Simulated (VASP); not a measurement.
Set up this calculation in VASP 6.6.1, as the native input.

| Property | Result |
| --- | --- |
| Task | single point |
| Functional | LDA |
| Potentials or basis | VASP PAW LDA potentials, release 64 (Si, C) |
| Cutoff | 600 eV |
| k mesh | 12 × 12 × 4 |
| Occupations | gaussian, width 0.05 eV |
| Spin | no spin polarisation |
| Dipole correction | no |
| Further INCAR settings | ALGO = Normal; EDIFF = 1e-06; NBANDS = 26 |

The structure of SiC lies in POSCAR:

```
SiC
1.0
    3.0584677755      0.0000000000      0.0000000000
   -1.5292338877      2.6487107903      0.0000000000
    0.0000000000      0.0000000000     10.0120151167
Si C
4 4
Direct
    0.7080075335      0.4160150670      0.9378428256
    0.2919924665      0.5839849330      0.4378428256
   -0.0180601498     -0.0361202996      0.6879007609
    0.0180601498      0.0361202996      0.1879007609
    0.6541345824      0.3082691648      0.7498079005
    0.3458654176      0.6917308352      0.2498079005
   -0.0409063301     -0.0818126602      0.5004475130
    0.0409063301      0.0818126602      0.0004475130
```

This cell differs from its parent crystal: atoms displaced along a vibrational mode.

The input as run:

INCAR

```
SYSTEM = SiC
PREC = Accurate
ENCUT = 600
EDIFF = 1E-6
ISMEAR = 0
SIGMA = 0.05
LREAL = .False.
LASPH = .True.
NELM = 120
ALGO = Normal
ISIF = 2
LWAVE = .False.
LCHARG = .False.
NBANDS = 26
GGA_COMPAT = .False.
```

KPOINTS

```
Automatic mesh
0
Gamma
  12 12 4
  0 0 0
```

Potentials or basis: VASP PAW LDA potentials, release 64 (Si, C).

Run with:

```sh
$ cat potpaw_LDA.64/Si/POTCAR potpaw_LDA.64/C/POTCAR > POTCAR
$ mpirun -np 1 vasp_std > vasp.out
```

It gave:

```
Pressure               : -0.1 GPa
Largest force          : 0.876 eV/Å
Band gap on the k mesh : 1.83 eV (least direct gap 3.02 eV)
```

Caveat: the cell differs from its parent crystal (atoms displaced along a vibrational mode).

Run time: 4 min on 1 thread of Oxide Virtual Turin-like Processor, on a shared host, peak memory 0.31 GiB.
